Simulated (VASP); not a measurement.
# InGa3As4 (P-43m) in VASP: single point with PBE

Aim: the single point of InGa3As4 with PBE.

Program: VASP 6.6.1. These are calculated values, not measurements. Logs are shortened: lines on timing, memory, paths and dates and some standing lists are left out, and cuts for length are marked.

**1. The cell of the first run**

Symmetry: P-43m, No. 215, cubic system. The conventional cell has a = 5.875 Å, b = 5.875 Å, c = 5.875 Å, α = 90.00°, β = 90.00°, γ = 90.00°. In (site symmetry -43m) has 4 As at 2.64 Å within 3.5 Å. Ga (site symmetry -42m) has 4 As at 2.51 Å within 3.3 Å. Within 3.3 Å of As (site symmetry 3m) lie 3 Ga at 2.51 Å and 1 In at 2.64 Å.

**2. Single point, PBE**

INCAR reads:

```
PREC = Accurate
ENCUT = 500
EDIFF = 1E-6
ISMEAR = 0
SIGMA = 0.2
LREAL = F
LASPH = T
NELM = 120
ALGO = Normal
ISIF = 2
LWAVE = F
LCHARG = T
GGA = PE
LELF = T
LVHAR = T
NBANDS = 46
GGA_COMPAT = F
```

KPOINTS reads:

```
Automatic mesh
0
Gamma
  3 3 3
```

POSCAR reads:

```
InGa3As4
1.0
    5.8750982572      0.0000000000      0.0000000000
    0.0000000000      5.8750982572      0.0000000000
    0.0000000000      0.0000000000      5.8750982572
In Ga As
1 3 4
Direct
    0.5000000000      0.5000000000      0.5000000000
    0.5000000000      0.0000000000      0.0000000000
    0.0000000000      0.0000000000      0.5000000000
    0.0000000000      0.5000000000      0.0000000000
    0.2404215730      0.7595784270      0.2404215730
    0.2404215730      0.2404215730      0.7595784270
    0.7595784270      0.7595784270      0.7595784270
    0.7595784270      0.2404215730      0.2404215730
```

Potentials or basis: VASP PAW PBE potentials, release 64 (In_d, Ga_d, As).

The run is started by

```bash
cat potpaw_PBE.64/In_d/POTCAR potpaw_PBE.64/Ga_d/POTCAR potpaw_PBE.64/As/POTCAR > POTCAR
mpirun -np 1 vasp_std > vasp.out
```

OUTCAR:

```text
PREC = Accurate
   ENCUT = 500
   EDIFF = 1E-6
   ISMEAR = 0
   LREAL = F
   LASPH = T
   NELM = 120
   ISIF = 2
   GGA = PE

 ion  position               nearest neighbor table
   1  0.500  0.500  0.500-   5 2.64   6 2.64   7 2.64   8 2.64
   2  0.500  0.000  0.000-   5 2.51   6 2.51   7 2.51   8 2.51
   3  0.000  0.000  0.500-   5 2.51   6 2.51   7 2.51   8 2.51
   4  0.000  0.500  0.000-   5 2.51   6 2.51   7 2.51   8 2.51
   5  0.240  0.760  0.240-   2 2.51   3 2.51   4 2.51   1 2.64
   6  0.240  0.240  0.760-   2 2.51   3 2.51   4 2.51   1 2.64
   7  0.760  0.760  0.760-   2 2.51   3 2.51   4 2.51   1 2.64
   8  0.760  0.240  0.240-   2 2.51   3 2.51   4 2.51   1 2.64

  LATTYP: Found a simple cubic cell.
 ALAT       =     5.8750982572

  Lattice vectors:

 A1 = (   5.8750982572,   0.0000000000,   0.0000000000)
 A2 = (   0.0000000000,   5.8750982572,   0.0000000000)
 A3 = (   0.0000000000,   0.0000000000,   5.8750982572)

Analysis of symmetry for initial positions (statically):
=====================================================================
 Subroutine PRICEL returns:
 Original cell was already a primitive cell.

 Routine SETGRP: Setting up the symmetry group for a
 simple cubic supercell.

 Subroutine GETGRP returns: Found 24 space group operations
 (whereof 24 operations were pure point group operations)
 out of a pool of 48 trial point group operations.

The static configuration has the point symmetry T_d .

Analysis of symmetry for dynamics (positions and initial velocities):
=====================================================================
 Subroutine PRICEL returns:
 Original cell was already a primitive cell.

 Routine SETGRP: Setting up the symmetry group for a
 simple cubic supercell.

 Subroutine GETGRP returns: Found 24 space group operations
 (whereof 24 operations were pure point group operations)
 out of a pool of 48 trial point group operations.

The dynamic configuration has the point symmetry T_d .

 Subroutine INISYM returns: Found 24 space group operations
 (whereof 24 operations are pure point group operations),
 and found     1 'primitive' translations

----------------------------------------------------------------------------------------

                                     Primitive cell

  volume of cell :     202.7895

  direct lattice vectors                    reciprocal lattice vectors
     5.875098257  0.000000000  0.000000000     0.170209919  0.000000000  0.000000000
     0.000000000  5.875098257  0.000000000     0.000000000  0.170209919  0.000000000
     0.000000000  0.000000000  5.875098257     0.000000000  0.000000000  0.170209919

  length of vectors
     5.875098257  5.875098257  5.875098257     0.170209919  0.170209919  0.170209919

  position of ions in fractional coordinates (direct lattice)
     0.500000000  0.500000000  0.500000000
     0.500000000  0.000000000  0.000000000
     0.000000000  0.000000000  0.500000000
     0.000000000  0.500000000  0.000000000
     0.240421573  0.759578427  0.240421573
     0.240421573  0.240421573  0.759578427
     0.759578427  0.759578427  0.759578427
     0.759578427  0.240421573  0.240421573

  ion indices of the primitive-cell ions
   primitive index   ion index
                 1           1
                 2           2
                 3           3
                 4           4
                 5           5
                 6           6
                 7           7
                 8           8

----------------------------------------------------------------------------------------

 KPOINTS: Automatic mesh

Automatic generation of k-mesh.
 Grid dimensions read from file:
 generate k-points for:    3    3    3

 Generating k-lattice:

  Cartesian coordinates                     Fractional coordinates (reciprocal lattice)
     0.056736640  0.000000000  0.000000000     0.333333333  0.000000000  0.000000000
     0.000000000  0.056736640  0.000000000     0.000000000  0.333333333  0.000000000
     0.000000000  0.000000000  0.056736640     0.000000000  0.000000000  0.333333333

  Length of vectors
     0.056736640  0.056736640  0.056736640

  Shift w.r.t. Gamma in fractional coordinates (k-lattice)
     0.000000000  0.000000000  0.000000000

 Subroutine IBZKPT returns following result:
 ===========================================

 Found      4 irreducible k-points:

 Following reciprocal coordinates:
            Coordinates               Weight
  0.000000  0.000000  0.000000      1.000000
  0.333333  0.000000  0.000000      6.000000
  0.333333  0.333333  0.000000     12.000000
  0.333333  0.333333  0.333333      8.000000
   k-points           NKPTS =      4   k-points in BZ     NKDIM =      4   number of bands    NBANDS=     46
   number of dos      NEDOS =    301   number of ions     NIONS =      8
   total plane-waves  NPLWV = 110592
   dimension x,y,z NGX =    48 NGY =   48 NGZ =   48
   dimension x,y,z NGXF=    96 NGYF=   96 NGZF=   96
   ions per type =               1   3   4
   NGX,Y,Z   is equivalent  to a cutoff of  13.58, 13.58, 13.58 a.u.
   NGXF,Y,Z  is equivalent  to a cutoff of  27.16, 27.16, 27.16 a.u.
 SYSTEM =  unknown system
   PREC   = accura    normal or accurate (medium, high low for compatibility)
   ISTART =      0    job   : 0-new  1-cont  2-samecut
   ICHARG =      2    charge: 1-file 2-atom 10-const
   ISPIN  =      1    spin polarized calculation?
   LNONCOLLINEAR =      F non collinear calculations
   LSORBIT =      F    spin-orbit coupling
   LASPH  =      T    aspherical Exc in radial PAW
   ENCUT  =  500.0 eV  36.75 Ry    6.06 a.u.  10.71 10.71 10.71*2*pi/ulx,y,z
   NELM   =    120;   NELMIN=  2; NELMDL= -5     # of ELM steps
   EDIFF  = 0.1E-05   stopping-criterion for ELM
   LREAL  =      F    real-space projection
   EDIFFG = 0.1E-04   stopping-criterion for IOM
   NSW    =      0    number of steps for IOM
   IBRION =     -1    ionic relax: 0-MD 1-quasi-New 2-CG
   NFREE  =      0    steps in history (QN), initial steepest desc. (CG)
   ISIF   =      2    stress and relaxation
   ISYM   =      2    0-nonsym 1-usesym 2-fastsym
   POTIM  = 0.5000    time-step for ionic-motion
   TEBEG  =    0.0;   TEEND  =   0.0 temperature during run
   PSTRESS=    0.0 pullay stress
   NELECT =      72.0000    total number of electrons
   NUPDOWN=      -1.0000    fix difference up-down
   EMIN   =  10.00;   EMAX   =-10.00  energy-range for DOS
   EFERMI =   0.00;   METHOD = LEGACY
   ISMEAR =     0;   SIGMA  =   0.20  broadening in eV -4-tet -1-fermi 0-gaus
   EFERMI_NEDOS =   21; number of points for ismear=-14 and -15
   IALGO  =     38    algorithm
   IMIX   =      4    mixing-type and parameters
     AMIX     =   0.40;   BMIX     =  1.00
     AMIX_MAG =   1.60;   BMIX_MAG =  1.00
  volume/ion in A,a.u.               =      25.35       171.06
  Fermi-wavevector in a.u.,A,eV,Ry     =   1.159232  2.190632 18.283779  1.343820
  Thomas-Fermi vector in A             =   2.295827
   LORBIT       =      0    0 simple, 1 ext, 2 COOP (PROOUT), +10 PAW based schemes
   GGA     = PE    functional components
   LHFCALC =     F    Hartree Fock is set to
   AEXX    =    0.0000 exact exchange contribution
   IVDW    =     0    specifies the selected vdW correction
   LEPSILON=     F    determine dielectric tensor
   LRPA    =     F    only Hartree local field effects (RPA)
 non-spin polarized calculation
 Gauss-broadening in eV      SIGMA  =   0.20
  energy-cutoff  :      500.00
  volume of cell :      202.79
 maximum number of plane-waves:      5146
 NGX is ok and might be reduce to    48

 number of electron      71.9999943 magnetization

 Free energy of the ion-electron system (eV)
  ---------------------------------------------------
  ext. energy  EPLUGINS =         0.00000000
  ---------------------------------------------------
  free energy    TOTEN  =       -32.31040843 eV

  energy without entropy =      -32.29833065  energy(sigma->0) =      -32.30436954

 E-fermi :   3.6090     XC(G=0):  -9.1795

 val. band max:        3.5438572752   @ k =   0.0000   0.0000   0.0000
 cond. band min:       4.4811429527   @ k =   0.3333   0.3333   0.3333
 fundamental gap:      0.9372856775
 Fermi energy:         3.6089912337

 k-point     1 :       0.0000    0.0000    0.0000
  band No.  band energies     occupation
      1     -11.2499      2.00000
      2     -11.2499      2.00000
      3     -11.2499      2.00000
      4     -11.1787      2.00000
      5     -11.1787      2.00000
      6     -11.1787      2.00000
[... 38 lines left out ...]
     45       7.3220      0.00000
     46       7.3220      0.00000

 k-point     2 :       0.3333    0.0000    0.0000
  band No.  band energies     occupation
      1     -11.2434      2.00000
      2     -11.2434      2.00000
      3     -11.2373      2.00000
      4     -11.1944      2.00000
      5     -11.1750      2.00000
      6     -11.1750      2.00000
[... 38 lines left out ...]
     45       8.6782      0.00000
     46       8.6782      0.00000

 k-point     3 :       0.3333    0.3333    0.0000
  band No.  band energies     occupation
      1     -11.2408      2.00000
      2     -11.2349      2.00000
      3     -11.2293      2.00000
      4     -11.2047      2.00000
      5     -11.1747      2.00000
      6     -11.1738      2.00000
[... 38 lines left out ...]
     45       8.5203      0.00000
     46       8.5538      0.00000

 k-point     4 :       0.3333    0.3333    0.3333
  band No.  band energies     occupation
      1     -11.2401      2.00000
      2     -11.2275      2.00000
      3     -11.2275      2.00000
      4     -11.2127      2.00000
      5     -11.1742      2.00000
      6     -11.1742      2.00000
[... 38 lines left out ...]
     45       8.1978      0.00000
     46       8.9495      0.00000

------------------------ aborting loop because EDIFF is reached ----------------------------------------

  FORCE on cell =-STRESS in cart. coord.  units (eV):
  Direction    XX          YY          ZZ          XY          YZ          ZX
  --------------------------------------------------------------------------------------
  -------------------------------------------------------------------------------------
  Total       -0.1745370     -0.1745370     -0.1745370     -0.0000000     -0.0000000      0.0000000
  in kB       -1.3789633     -1.3789633     -1.3789633     -0.0000000     -0.0000000      0.0000000
  external PRESSURE =      -1.3789633 kB  Pullay stress =       0.0000000 kB

 VOLUME and BASIS-vectors are now :
 -----------------------------------------------------------------------------
  energy-cutoff  :      500.00
  volume of cell :      202.79
      direct lattice vectors                 reciprocal lattice vectors
     5.875098257  0.000000000  0.000000000     0.170209919  0.000000000  0.000000000
     0.000000000  5.875098257  0.000000000     0.000000000  0.170209919  0.000000000
     0.000000000  0.000000000  5.875098257     0.000000000  0.000000000  0.170209919

 POSITION                                       TOTAL-FORCE (eV/Angst)
 -----------------------------------------------------------------------------------
      2.93755      2.93755      2.93755         0.000000     -0.000000      0.000000
      2.93755      0.00000      0.00000         0.000000     -0.000000      0.000000
      0.00000      0.00000      2.93755         0.000000     -0.000000     -0.000000
      0.00000      2.93755      0.00000         0.000000     -0.000000      0.000000
      1.41250      4.46260      1.41250         0.021934     -0.021934      0.021934
      1.41250      1.41250      4.46260         0.021934      0.021934     -0.021934
      4.46260      4.46260      4.46260        -0.021934     -0.021934     -0.021934
      4.46260      1.41250      1.41250        -0.021934      0.021934      0.021934
 -----------------------------------------------------------------------------------
    total drift:                               -0.000000     -0.000000     -0.000000

  FREE ENERGIE OF THE ION-ELECTRON SYSTEM (eV)
  ---------------------------------------------------
  free  energy   TOTEN  =       -32.3104084319 eV

  energy  without entropy=      -32.2983306474  energy(sigma->0) =      -32.30436954
```

Run time: 58 s. Hardware: 1 thread of Intel Xeon 8481C, shared host; peak memory 0.33 GiB.

Results:

```
Free energy            : -32.3104 eV
Pressure               : -0.1 GPa
Largest force          : 0.038 eV/Å
Band gap on the k mesh : zero (filled and empty bands touch)
```

Forces on the atoms (eV/Å):
```
In   0.000  0.000  0.000
Ga   0.000  0.000  0.000
Ga   0.000  0.000  0.000
Ga   0.000  0.000  0.000
As   0.022 -0.022  0.022
As   0.022  0.022 -0.022
As  -0.022 -0.022 -0.022
As  -0.022  0.022  0.022
```

Levels at points of the mesh, in eV from the Fermi level:
```tsv
k point	band 34	band 35	band 36	band 37	band 38	band 39
(0.00, 0.00, 0.00)	-0.27	-0.07	-0.07	-0.07	1.54	1.54
```

Caveat: semilocal functionals underestimate gaps, and a narrow one can read as zero; spin-orbit coupling is left out, which moves the levels of the heavy elements.

The gap in the log of VASP goes by the Fermi energy; the results here count the filled bands.